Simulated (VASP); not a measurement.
Write the native input for VASP 6.6.1 that does the following.

| Quantity | Value |
| --- | --- |
| Task | single point |
| Functional | PBE |
| Potentials or basis | VASP PAW PBE potentials, release 64 (K_sv, Na_pv, La, N) |
| Cutoff | 600 eV |
| k mesh | 3 × 3 × 3 |
| Occupations | gaussian, width 0.15 eV |
| Spin | no spin polarisation |
| Dipole correction | no |
| Further INCAR settings | ALGO = Normal; EDIFF = 1e-06; NBANDS = 32 |

The structure of K2NaLaN2 lies in POSCAR:

```
K2NaLaN2
1.0
    2.1925234515      1.2658540049     13.2563005888
   -2.1925234515      1.2658540049     13.2563005888
    0.0000000000     -2.5317080098     13.2563005888
K Na La N
2 1 1 2
Direct
    0.2473933796      0.2473933796      0.2473933796
    0.7526066204      0.7526066204      0.7526066204
    0.0000000000      0.0000000000      0.0000000000
    0.5000000000      0.5000000000      0.5000000000
    0.4510675492      0.4510675492      0.4510675492
    0.5489324508      0.5489324508      0.5489324508
```

The cell was generated, and may not be a known phase.

The input as run:

INCAR

```
PREC     = Accurate       # precision mode
ENCUT    = 600            # plane-wave cutoff, eV
EDIFF    = 1E-6           # SCF threshold, eV
ISMEAR   = 0              # smearing method
SIGMA    = 0.15           # smearing width, eV
LREAL    = F              # projectors in reciprocal space
LASPH    = T              # aspherical terms in the spheres
NELM     = 200            # most SCF steps
ALGO     = Normal         # electronic algorithm
ISIF     = 2              # what is computed and relaxed
LWAVE    = F              # write WAVECAR
LCHARG   = F              # write CHGCAR
GGA      = PE             # functional
NBANDS   = 32             # bands
GGA_COMPAT= F            
LMAXMIX  = 6              # l up to which the mixer works
```

KPOINTS

```
Automatic mesh
0
Gamma
  3 3 3
```

Potentials or basis: VASP PAW PBE potentials, release 64 (K_sv, Na_pv, La, N).

Command:

```bash
$ cat potpaw_PBE.64/K_sv/POTCAR potpaw_PBE.64/Na_pv/POTCAR potpaw_PBE.64/La/POTCAR potpaw_PBE.64/N/POTCAR > POTCAR
$ mpirun -np 1 vasp_std > vasp.out
```

Results of the run:

The pressure is 0.0 GPa. The largest force is 0.092 eV/Å. The band gap on the k mesh is zero (bands 23 and 24 overlap by 1.36 eV).

Caveat: the k points lie up to 0.55 Å⁻¹ apart, too coarse for converged energies and pressures of a metal; spin-orbit coupling is left out, which moves the levels of the heavy elements.

Run time: 13 min on 1 thread of Intel(R) Xeon(R) Processor (Emerald Rapids), with other jobs on the host, peak memory 1.9 GiB.
